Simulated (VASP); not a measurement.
# H3C19 in VASP: single point with PBE

Aim: the single point of H3C19 with PBE.

Program: VASP 6.6.1. These are calculated values, not measurements. Logs are shortened: lines on timing, memory, paths and dates and some standing lists are left out, and cuts for length are marked.

### 1 The cell of the first run

The cell holds a slab with vacuum, 22 atoms: a = 7.398 Å, b = 7.398 Å, c = 12.000 Å, α = 90.00°, β = 90.00°, γ = 120.00°.

### 2 Single point, PBE, collinear spin

Input file INCAR:

```
SYSTEM = H3C19
PREC = Accurate
ENCUT = 520
EDIFF = 1E-6
ISMEAR = 0
SIGMA = 0.02
LREAL = .FALSE.
LASPH = .TRUE.
NELM = 200
ALGO = Normal
ISIF = 2
LWAVE = .FALSE.
LCHARG = .FALSE.
ISPIN = 2
MAGMOM = 0 0 0 0 0 0 0 0 0 0 0 0 0 0 0 0 0 0 1 0 0 0
LORBIT = 11
GGA = PE
NBANDS = 60
GGA_COMPAT = .FALSE.
NELMDL = -8
```

Input file KPOINTS:

```
regular mesh
0
G
  2 2 1
  0 0 0
```

Input file POSCAR:

```
H3C19
1.0
    7.3980000000      0.0000000000      0.0000000000
   -3.6990000000      6.4068560000      0.0000000000
    0.0000000000      0.0000000000     12.0000000000
C H
19 3
Direct
    0.0119833893     -0.0094431963      0.0730821661
    0.2340890232      0.1016149223      0.0725569446
    0.0115798290      0.3241185730      0.0659491686
    0.2337176876      0.4357181010      0.0709535346
    0.0115430011      0.6566273887      0.0659303933
    0.2336703245      0.7671744765      0.0708995193
    0.3451382120     -0.0094080437      0.0730234123
    0.5685116404      0.1020422780      0.0709189819
    0.3451631317      0.3237257746      0.0730656080
    0.5685168921      0.4356461026      0.0709925196
    0.3411517575      0.6551388917      0.0775515805
    0.5674581403      0.7682783730      0.1109169847
    0.6805483885     -0.0054415781      0.0776008736
    0.9000209541      0.1020125335      0.0709634780
    0.6790785977      0.3241502217      0.0659435282
    0.9006938099      0.4349751113      0.0650266374
    0.6805696056      0.6551437666      0.0776971452
    0.9000343338      0.7671796229      0.0710104205
    0.5679095340      0.7680662574      0.2434484276
    0.7292825376      0.8484984150      0.2739650063
    0.4875197057      0.8487222087      0.2744179308
    0.4874320043      0.6067712997      0.2740851389
```

Potentials or basis: VASP PAW PBE potentials, release 64 (C, H).

Launch:

```
cat potpaw_PBE.64/C/POTCAR potpaw_PBE.64/H/POTCAR > POTCAR
mpirun -np 1 vasp_std > vasp.out
```

OUTCAR:

```text
SYSTEM = H3C19
   PREC = Accurate
   ENCUT = 520
   EDIFF = 1E-6
   ISMEAR = 0
   LREAL = .FALSE.
   LASPH = .TRUE.
   NELM = 200
   ISIF = 2
   ISPIN = 2
   LORBIT = 11
   GGA = PE
   NELMDL = -8

 ion  position               nearest neighbor table
   1  0.012  0.991  0.073-   2 1.42  18 1.43  14 1.43
   2  0.234  0.102  0.073-   7 1.42   1 1.42   9 1.42
   3  0.012  0.324  0.066-  16 1.42  14 1.42   4 1.42
   4  0.234  0.436  0.071-  11 1.41   3 1.42   9 1.43
   5  0.012  0.657  0.066-  16 1.42  18 1.42   6 1.42
   6  0.234  0.767  0.071-  11 1.41   5 1.42   7 1.43
   7  0.345  0.991  0.073-   2 1.42   8 1.43   6 1.43
   8  0.569  0.102  0.071-  13 1.41  15 1.42   7 1.43
   9  0.345  0.324  0.073-   2 1.42  10 1.43   4 1.43
  10  0.569  0.436  0.071-  17 1.41  15 1.42   9 1.43
  11  0.341  0.655  0.078-   4 1.41   6 1.41  12 1.50
  12  0.567  0.768  0.111-  17 1.50  13 1.50  11 1.50  19 1.59
  13  0.681  0.995  0.078-  14 1.41   8 1.41  12 1.50
  14  0.900  0.102  0.071-  13 1.41   3 1.42   1 1.43
  15  0.679  0.324  0.066-  16 1.42  10 1.42   8 1.42
  16  0.901  0.435  0.065-  15 1.42   5 1.42   3 1.42
  17  0.681  0.655  0.078-  18 1.41  10 1.41  12 1.50
  18  0.900  0.767  0.071-  17 1.41   5 1.42   1 1.43
  19  0.568  0.768  0.243-  21 1.10  20 1.10  22 1.10  12 1.59
  20  0.729  0.848  0.274-  19 1.10
  21  0.488  0.849  0.274-  19 1.10
  22  0.487  0.607  0.274-  19 1.10

  LATTYP: Found a hexagonal cell.
 ALAT       =     7.3980000000
 C/A-ratio  =     1.6220600162

  Lattice vectors:

 A1 = (   7.3980000000,   0.0000000000,   0.0000000000)
 A2 = (  -3.6990000000,   6.4068560000,   0.0000000000)
 A3 = (   0.0000000000,   0.0000000000,  12.0000000000)

Analysis of symmetry for initial positions (statically):
=====================================================================
 Subroutine PRICEL returns:
 Original cell was already a primitive cell.

 Routine SETGRP: Setting up the symmetry group for a
 hexagonal supercell.

 Subroutine GETGRP returns: Found  1 space group operations
 (whereof  1 operations were pure point group operations)
 out of a pool of 24 trial point group operations.

The static configuration has the point symmetry C_1 .

Analysis of symmetry for dynamics (positions and initial velocities):
=====================================================================
 Subroutine PRICEL returns:
 Original cell was already a primitive cell.

 Routine SETGRP: Setting up the symmetry group for a
 hexagonal supercell.

 Subroutine GETGRP returns: Found  1 space group operations
 (whereof  1 operations were pure point group operations)
 out of a pool of 24 trial point group operations.

The dynamic configuration has the point symmetry C_1 .

Analysis of structural, dynamic, and magnetic symmetry:
=====================================================================
 Subroutine PRICEL returns:
 Original cell was already a primitive cell.

 Routine SETGRP: Setting up the symmetry group for a
 hexagonal supercell.

 Subroutine GETGRP returns: Found  1 space group operations
 (whereof  1 operations were pure point group operations)
 out of a pool of 24 trial point group operations.

The overall configuration has the point symmetry C_1 .

 Subroutine INISYM returns: Found  1 space group operations
 (whereof  1 operations are pure point group operations),
 and found     1 'primitive' translations

----------------------------------------------------------------------------------------

                                     Primitive cell

  volume of cell :     568.7750

  direct lattice vectors                    reciprocal lattice vectors
     7.398000000  0.000000000  0.000000000     0.135171668  0.078041398  0.000000000
    -3.699000000  6.406856000  0.000000000     0.000000000  0.156082796  0.000000000
     0.000000000  0.000000000 12.000000000     0.000000000  0.000000000  0.083333333

  length of vectors
     7.398000000  7.398000054 12.000000000     0.156082797  0.156082796  0.083333333

  position of ions in fractional coordinates (direct lattice)
     0.011983389  0.990556804  0.073082166
     0.234089023  0.101614922  0.072556945
     0.011579829  0.324118573  0.065949169
     0.233717688  0.435718101  0.070953535
     0.011543001  0.656627389  0.065930393
     0.233670324  0.767174477  0.070899519
[... 14 lines left out ...]
     0.487519706  0.848722209  0.274417931
     0.487432004  0.606771300  0.274085139

  ion indices of the primitive-cell ions
   primitive index   ion index
                 1           1
                 2           2
                 3           3
                 4           4
                 5           5
                 6           6
[... 14 lines left out ...]
                21          21
                22          22

----------------------------------------------------------------------------------------

 KPOINTS: regular mesh

Automatic generation of k-mesh.
 Grid dimensions read from file:
 generate k-points for:    2    2    1

 Generating k-lattice:

  Cartesian coordinates                     Fractional coordinates (reciprocal lattice)
     0.067585834  0.039020699  0.000000000     0.500000000  0.000000000  0.000000000
     0.000000000  0.078041398  0.000000000     0.000000000  0.500000000  0.000000000
     0.000000000  0.000000000  0.083333333     0.000000000  0.000000000  1.000000000

  Length of vectors
     0.078041399  0.078041398  0.083333333

  Shift w.r.t. Gamma in fractional coordinates (k-lattice)
     0.000000000  0.000000000  0.000000000

 Subroutine IBZKPT returns following result:
 ===========================================

 Found      4 irreducible k-points:

 Following reciprocal coordinates:
            Coordinates               Weight
  0.000000  0.000000  0.000000      1.000000
  0.500000  0.000000  0.000000      1.000000
  0.000000  0.500000  0.000000      1.000000
  0.500000  0.500000  0.000000      1.000000
   k-points           NKPTS =      4   k-points in BZ     NKDIM =      4   number of bands    NBANDS=     60
   number of dos      NEDOS =    301   number of ions     NIONS =     22
   total plane-waves  NPLWV = 282240
   dimension x,y,z NGX =    56 NGY =   56 NGZ =   90
   dimension x,y,z NGXF=   112 NGYF=  112 NGZF=  180
   ions per type =              19   3
   NGX,Y,Z   is equivalent  to a cutoff of  12.58, 12.58, 12.47 a.u.
   NGXF,Y,Z  is equivalent  to a cutoff of  25.17, 25.17, 24.94 a.u.
 SYSTEM =  H3C19
   PREC   = accura    normal or accurate (medium, high low for compatibility)
   ISTART =      0    job   : 0-new  1-cont  2-samecut
   ICHARG =      2    charge: 1-file 2-atom 10-const
   ISPIN  =      2    spin polarized calculation?
   LNONCOLLINEAR =      F non collinear calculations
   LSORBIT =      F    spin-orbit coupling
   LASPH  =      T    aspherical Exc in radial PAW
   ENCUT  =  520.0 eV  38.22 Ry    6.18 a.u.  13.76 13.76 22.31*2*pi/ulx,y,z
   NELM   =    200;   NELMIN=  2; NELMDL= -8     # of ELM steps
   EDIFF  = 0.1E-05   stopping-criterion for ELM
   LREAL  =      F    real-space projection
   EDIFFG = 0.1E-04   stopping-criterion for IOM
   NSW    =      0    number of steps for IOM
   IBRION =     -1    ionic relax: 0-MD 1-quasi-New 2-CG
   NFREE  =      0    steps in history (QN), initial steepest desc. (CG)
   ISIF   =      2    stress and relaxation
   ISYM   =      2    0-nonsym 1-usesym 2-fastsym
   POTIM  = 0.5000    time-step for ionic-motion
   TEBEG  =    0.0;   TEEND  =   0.0 temperature during run
   PSTRESS=    0.0 pullay stress
   NELECT =      79.0000    total number of electrons
   NUPDOWN=      -1.0000    fix difference up-down
   EMIN   =  10.00;   EMAX   =-10.00  energy-range for DOS
   EFERMI =   0.00;   METHOD = LEGACY
   ISMEAR =     0;   SIGMA  =   0.02  broadening in eV -4-tet -1-fermi 0-gaus
   EFERMI_NEDOS =   21; number of points for ismear=-14 and -15
   IALGO  =     38    algorithm
   IMIX   =      4    mixing-type and parameters
     AMIX     =   0.40;   BMIX     =  1.00
     AMIX_MAG =   1.60;   BMIX_MAG =  1.00
  volume/ion in A,a.u.               =      25.85       174.47
  Fermi-wavevector in a.u.,A,eV,Ry     =   0.847820  1.602148  9.779852  0.718799
  Thomas-Fermi vector in A             =   1.963386
   LORBIT       =     11    0 simple, 1 ext, 2 COOP (PROOUT), +10 PAW based schemes
   GGA     = PE    functional components
   LHFCALC =     F    Hartree Fock is set to
   AEXX    =    0.0000 exact exchange contribution
   IVDW    =     0    specifies the selected vdW correction
   LEPSILON=     F    determine dielectric tensor
   LRPA    =     F    only Hartree local field effects (RPA)
 spin polarized calculation
 Gauss-broadening in eV      SIGMA  =   0.02
  energy-cutoff  :      520.00
  volume of cell :      568.78
 maximum number of plane-waves:     15363
 NGX is ok and might be reduce to    56

 number of electron      79.0000001 magnetization       1.0000032

 Free energy of the ion-electron system (eV)
  ---------------------------------------------------
  ext. energy  EPLUGINS =         0.00000000
  ---------------------------------------------------
  free energy    TOTEN  =      -184.25300789 eV

  energy without entropy =     -184.25300789  energy(sigma->0) =     -184.25300789

 E-fermi :  -1.3865     XC(G=0):  -4.0312

 val. band max:       -1.5077317127   @ k =   0.0000   0.0000   0.0000
 cond. band min:      -1.2230408999   @ k =   0.0000   0.0000   0.0000
 fundamental gap:      0.2846908128
 Fermi energy:        -1.3864935897

 spin component 1

 k-point     1 :       0.0000    0.0000    0.0000
  band No.  band energies     occupation
      1     -20.9414      1.00000
      2     -18.5892      1.00000
      3     -18.3640      1.00000
      4     -18.3626      1.00000
      5     -18.3462      1.00000
      6     -18.2817      1.00000
[... 43 lines left out ...]
     50       3.4325      0.00000
     51       4.5129      0.00000
[... 160 lines left out ...]
     50       3.9667      0.00000
     51       4.1539      0.00000
 Fermi energy:        -1.3864935897

 spin component 2

 k-point     1 :       0.0000    0.0000    0.0000
  band No.  band energies     occupation
      1     -20.8732      1.00000
      2     -18.4849      1.00000
      3     -18.3154      1.00000
      4     -18.3146      1.00000
      5     -18.2734      1.00000
      6     -18.2246      1.00000
[... 43 lines left out ...]
     50       3.6253      0.00000
     51       4.5443      0.00000
[... 160 lines left out ...]
     50       4.0615      0.00000
     51       4.1990      0.00000
 [bands above 51 left out]

------------------------ aborting loop because EDIFF is reached ----------------------------------------

  FORCE on cell =-STRESS in cart. coord.  units (eV):
  Direction    XX          YY          ZZ          XY          YZ          ZX
  --------------------------------------------------------------------------------------
  -------------------------------------------------------------------------------------
  Total        2.7222156      2.7193353     -0.1003282     -0.0122244      0.0165975     -0.0518625
  in kB        7.6681848      7.6600712     -0.2826136     -0.0344347      0.0467534     -0.1460910
  external PRESSURE =       5.0152141 kB  Pullay stress =       0.0000000 kB

 VOLUME and BASIS-vectors are now :
 -----------------------------------------------------------------------------
  energy-cutoff  :      520.00
  volume of cell :      568.78
      direct lattice vectors                 reciprocal lattice vectors
     7.398000000  0.000000000  0.000000000     0.135171668  0.078041398  0.000000000
    -3.699000000  6.406856000  0.000000000     0.000000000  0.156082796  0.000000000
     0.000000000  0.000000000 12.000000000     0.000000000  0.000000000  0.083333333

 POSITION                                       TOTAL-FORCE (eV/Angst)
 -----------------------------------------------------------------------------------
     -3.57542      6.34635      0.87699         0.010551      0.013977      0.005017
      1.35592      0.65103      0.87068        -0.006413      0.004873      0.000503
     -1.11325      2.07658      0.79139        -0.009653      0.011426     -0.007401
      0.11732      2.79158      0.85144        -0.010537     -0.016726     -0.006775
     -2.34347      4.20692      0.79116         0.016222     -0.000862     -0.002507
     -1.10909      4.91518      0.85079         0.004033     -0.009697     -0.001543
[... 14 lines left out ...]
      0.46725      5.43764      3.29302        -0.031146      0.016585      0.015671
      1.36157      3.88750      3.28902        -0.004392     -0.029977      0.011075
 -----------------------------------------------------------------------------------
    total drift:                                0.000190     -0.000669      0.000827

  FREE ENERGIE OF THE ION-ELECTRON SYSTEM (eV)
  ---------------------------------------------------
  free  energy   TOTEN  =      -184.2530078938 eV

  energy  without entropy=     -184.2530078938  energy(sigma->0) =     -184.25300789

 total charge

# of ion       s       p       d       tot
------------------------------------------
    1        0.860   1.780   0.000   2.640
    2        0.862   1.786   0.000   2.648
    3        0.863   1.787   0.000   2.651
    4        0.863   1.792   0.000   2.655
    5        0.864   1.788   0.000   2.651
    6        0.863   1.792   0.000   2.654
[... 14 lines left out ...]
   21        0.643   0.045   0.000   0.688
   22        0.643   0.045   0.000   0.688
--------------------------------------------------
tot         18.262  33.975   0.000  52.237

 magnetization (x)

# of ion       s       p       d       tot
------------------------------------------
    1        0.007   0.114   0.000   0.122
    2       -0.005  -0.036   0.000  -0.041
    3        0.004   0.059   0.000   0.063
    4       -0.005  -0.059   0.000  -0.064
    5        0.004   0.059   0.000   0.063
    6       -0.005  -0.059   0.000  -0.064
[... 14 lines left out ...]
   21        0.000   0.000   0.000   0.001
   22        0.000   0.000   0.000   0.001
--------------------------------------------------
tot          0.031   0.506   0.000   0.537
```

Wall time 9.6 min (1 thread of AMD EPYC 9755, shared host); peak memory 0.85 GiB.

Results:

```yaml
Free_energy: -184.2530 eV
Largest_force: 0.039 eV/Å
Band_gap_on_the_k_mesh: 0.28 eV
Net_moment: 1.00 μB per cell
Site_moments: C +0.12, -0.04, +0.06, -0.06, +0.13, -0.01, -0.03 (each value once); H +0.00 μB
Valence_electrons_inside_the_program's_atomic_spheres: C 2.64, 2.65, 2.63, 2.57, 2.66, 2.60 (each value once); H 0.69
```

Forces on the atoms (eV/Å):
```
C    0.011  0.014  0.005
C   -0.006  0.005  0.001
C   -0.010  0.011 -0.007
C   -0.011 -0.017 -0.007
C    0.016 -0.001 -0.003
C    0.004 -0.010 -0.002
C   -0.013 -0.001  0.005
C    0.021 -0.002 -0.001
C   -0.012 -0.017  0.006
C    0.005  0.020 -0.005
C    0.017  0.027  0.013
C   -0.007 -0.001  0.016
C   -0.003 -0.017  0.000
C   -0.005  0.007 -0.003
C    0.002 -0.012 -0.004
C    0.027 -0.006  0.003
C   -0.011  0.002 -0.025
C   -0.006 -0.008 -0.008
C   -0.009  0.002 -0.021
H    0.024  0.018  0.011
H   -0.031  0.017  0.016
H   -0.004 -0.030  0.011
```

Caveat: the k points lie up to 0.49 Å⁻¹ apart; there is no dipole correction, which matters where the two faces differ.
